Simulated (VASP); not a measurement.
# Zn (C2/m) in VASP: notebook, part 2 of 2

VASP 6.6.1.

**3. Single point, PBE**

This run uses another cell than the first one, of 15.39 Å³/atom.

Contents of INCAR:

```
SYSTEM = Zn
ALGO = Fast ; EDIFF = 1E-7
ENCUT = 520 ; GGA = PE
ISIF = 2 ; ISMEAR = -1
LASPH = .True. ; LCHARG = .True.
LELF = .True. ; LREAL = .False.
LVHAR = .True. ; LWAVE = .False.
NBANDS = 25 ; NELM = 100
PREC = Accurate ; SIGMA = 0.15
```

Contents of KPOINTS:

```
k-points
0
Gamma
  18 18 6
  0 0 0
```

Contents of POSCAR:

```
Zn
1.0
    2.2829602112     -1.3175131937      0.0103921906
    2.2829602112      1.3175131937      0.0103921906
   -1.5690546564      0.0000000000      7.6690954097
Zn
3
Direct
    0.0000000000      0.0000000000      0.0000000000
    0.2220107751      0.2220107751      0.6654791111
    0.7779892249      0.7779892249      0.3345208889
```

Potentials or basis: VASP PAW PBE potentials, release 64 (Zn).

Command:

```console
$ cat potpaw_PBE.64/Zn/POTCAR > POTCAR
$ mpirun -np 1 vasp_std > vasp.out
```

OUTCAR:

```text
SYSTEM = Zn
   EDIFF = 1E-7
   ENCUT = 520
   GGA = PE
   ISIF = 2
   ISMEAR = -1
   LASPH = .True.
   LREAL = .False.
   NELM = 100
   PREC = Accurate

 ion  position               nearest neighbor table
   1  0.000  0.000  0.000-   3 2.98   3 2.98   2 2.98   2 2.98   2 2.99   3 2.99
   2  0.222  0.222  0.665-   3 2.96   3 2.96   3 2.96   1 2.98   1 2.98   1 2.99
   3  0.778  0.778  0.335-   2 2.96   2 2.96   2 2.96   1 2.98   1 2.98   1 2.99

  LATTYP: Found a base centered monoclinic cell.
 ALAT       =     4.5659677281
 B/A-ratio  =     0.5771014042
 C/A-ratio  =     1.7144142079
 COS(beta)  =    -0.1959806293

  Lattice vectors:

 A1 = (   2.2829602112,  -1.3175131937,   0.0103921906)
 A2 = (   2.2829602112,   1.3175131937,   0.0103921906)
 A3 = (  -1.5690546564,   0.0000000000,   7.6690954097)

Analysis of symmetry for initial positions (statically):
=====================================================================
 Subroutine PRICEL returns:
 Original cell was already a primitive cell.

 Routine SETGRP: Setting up the symmetry group for a
 base centered monoclinic supercell.

 Subroutine GETGRP returns: Found  4 space group operations
 (whereof  4 operations were pure point group operations)
 out of a pool of  4 trial point group operations.

The static configuration has the point symmetry C_2h.

Analysis of symmetry for dynamics (positions and initial velocities):
=====================================================================
 Subroutine PRICEL returns:
 Original cell was already a primitive cell.

 Routine SETGRP: Setting up the symmetry group for a
 base centered monoclinic supercell.

 Subroutine GETGRP returns: Found  4 space group operations
 (whereof  4 operations were pure point group operations)
 out of a pool of  4 trial point group operations.

The dynamic configuration has the point symmetry C_2h.
[... 115 lines left out ...]
   EFERMI =   0.00;   METHOD = LEGACY
   ISMEAR =    -1;   SIGMA  =   0.15  broadening in eV -4-tet -1-fermi 0-gaus
   EFERMI_NEDOS =   21; number of points for ismear=-14 and -15
   IALGO  =     68    algorithm
   IMIX   =      4    mixing-type and parameters
     AMIX     =   0.40;   BMIX     =  1.00
     AMIX_MAG =   1.60;   BMIX_MAG =  1.00
  volume/ion in A,a.u.               =      15.39       103.87
  Fermi-wavevector in a.u.,A,eV,Ry     =   1.506717  2.847283 30.887903  2.270197
  Thomas-Fermi vector in A             =   2.617398
   LORBIT       =      0    0 simple, 1 ext, 2 COOP (PROOUT), +10 PAW based schemes
   GGA     = PE    functional components
   LHFCALC =     F    Hartree Fock is set to
   AEXX    =    0.0000 exact exchange contribution
   IVDW    =     0    specifies the selected vdW correction
   LEPSILON=     F    determine dielectric tensor
   LRPA    =     F    only Hartree local field effects (RPA)
 non-spin polarized calculation
 RMM-DIIS sequential band-by-band and
  energy-cutoff  :      520.00
  volume of cell :       46.18
 maximum number of plane-waves:      1268
   NGX =  9   NGY =  9   NGZ = 29

 number of electron      35.9999978 magnetization

 Free energy of the ion-electron system (eV)
  ---------------------------------------------------
  ext. energy  EPLUGINS =         0.00000000
  ---------------------------------------------------
  free energy    TOTEN  =        -3.33650748 eV

  energy without entropy =       -3.28773896  energy(sigma->0) =       -3.31212322

 E-fermi :   2.9734     XC(G=0): -11.4767

 val. band max:        2.9670482324   @ k =   0.4444   0.0556   0.3333
 cond. band min:       2.9764240699   @ k =   0.2778   0.2778   0.1667
 fundamental gap:      0.0093758375
 Fermi energy:         2.9733579432

 k-point     1 :       0.0000    0.0000    0.0000
  band No.  band energies     occupation
      1      -7.2999      2.00000
      2      -5.7912      2.00000
      3      -5.7855      2.00000
      4      -4.9307      2.00000
      5      -4.6577      2.00000
      6      -4.6561      2.00000
[... 661 lines left out ...]
     24      15.1789      0.00000
     25      15.7725      0.00000

 [... further k-points ...]

------------------------ aborting loop because EDIFF is reached ----------------------------------------

  FORCE on cell =-STRESS in cart. coord.  units (eV):
  Direction    XX          YY          ZZ          XY          YZ          ZX
  --------------------------------------------------------------------------------------
  -------------------------------------------------------------------------------------
  Total        0.1205963      0.1214204      0.0376921      0.0000000      0.0000000      0.0007217
  in kB        4.1842029      4.2127980      1.3077629      0.0000000      0.0000000      0.0250396
  external PRESSURE =       3.2349213 kB  Pullay stress =       0.0000000 kB

 VOLUME and BASIS-vectors are now :
 -----------------------------------------------------------------------------
  energy-cutoff  :      520.00
  volume of cell :       46.18
      direct lattice vectors                 reciprocal lattice vectors
     2.282960211 -1.317513194  0.010392191     0.218810108 -0.379502841  0.044767342
     2.282960211  1.317513194  0.010392191     0.218810108  0.379502841  0.044767342
    -1.569054656  0.000000000  7.669095410    -0.000593008  0.000000000  0.130272149

 POSITION                                       TOTAL-FORCE (eV/Angst)
 -----------------------------------------------------------------------------------
      0.00000      0.00000      0.00000         0.000000      0.000000      0.000000
     -0.03049      0.00000      5.10824        -0.000237      0.000000     -0.001077
      3.02736      0.00000      2.58164         0.000237      0.000000      0.001077
 -----------------------------------------------------------------------------------
    total drift:                               -0.000000     -0.000000      0.000000

  FREE ENERGIE OF THE ION-ELECTRON SYSTEM (eV)
  ---------------------------------------------------
  free  energy   TOTEN  =        -3.3365074787 eV

  energy  without entropy=       -3.2877389573  energy(sigma->0) =       -3.31212322
```

OSZICAR:

```text
N       E                     dE             d eps       ncg     rms          rms(c)
DAV:   1     0.196125616345E+03    0.19613E+03   -0.18311E+04 26720   0.229E+03
DAV:   2     0.658046368547E+01   -0.18955E+03   -0.18345E+03 26248   0.358E+02
DAV:   3    -0.356063293734E+01   -0.10141E+02   -0.10077E+02 29412   0.947E+01
DAV:   4    -0.364764148001E+01   -0.87009E-01   -0.86971E-01 30474   0.922E+00
DAV:   5    -0.364777598351E+01   -0.13450E-03   -0.13450E-03 30176   0.313E-01    0.482E+00
RMM:   6    -0.335610656401E+01    0.29167E+00   -0.13351E+00 29166   0.126E+01    0.369E+00
RMM:   7    -0.334392046403E+01    0.12186E-01   -0.36937E-02 30103   0.254E+00    0.190E+00
RMM:   8    -0.333653898758E+01    0.73815E-02   -0.93334E-03 28726   0.771E-01    0.151E-01
RMM:   9    -0.333655016836E+01   -0.11181E-04   -0.26187E-03 30919   0.673E-01    0.111E-01
RMM:  10    -0.333650597723E+01    0.44191E-04   -0.30845E-04 30780   0.172E-01    0.140E-02
RMM:  11    -0.333650739467E+01   -0.14174E-05   -0.31623E-05 30781   0.532E-02    0.445E-03
RMM:  12    -0.333650769380E+01   -0.29913E-06   -0.12784E-06 31004   0.130E-02    0.445E-03
RMM:  13    -0.333650749715E+01    0.19665E-06   -0.27488E-06 30006   0.179E-02    0.327E-03
RMM:  14    -0.333650747874E+01    0.18408E-07   -0.57758E-07 27051   0.909E-03
   1 F= -.33365075E+01 E0= -.33121232E+01  d E =-.487685E-01
```

Wall time 16 min (1 thread of Intel Xeon 8259CL, shared host); peak memory 0.52 GiB.

Results:

```
Free energy            : -3.3365 eV
Pressure               : 0.3 GPa
Band gap on the k mesh : zero (bands 18 and 19 overlap by 5.35 eV)
```

Stress tensor (GPa, compression positive):
```
0.42 0.00 0.00
0.00 0.42 0.00
0.00 0.00 0.13
```

The gap in the log of VASP goes by the Fermi energy; the results here count the filled bands.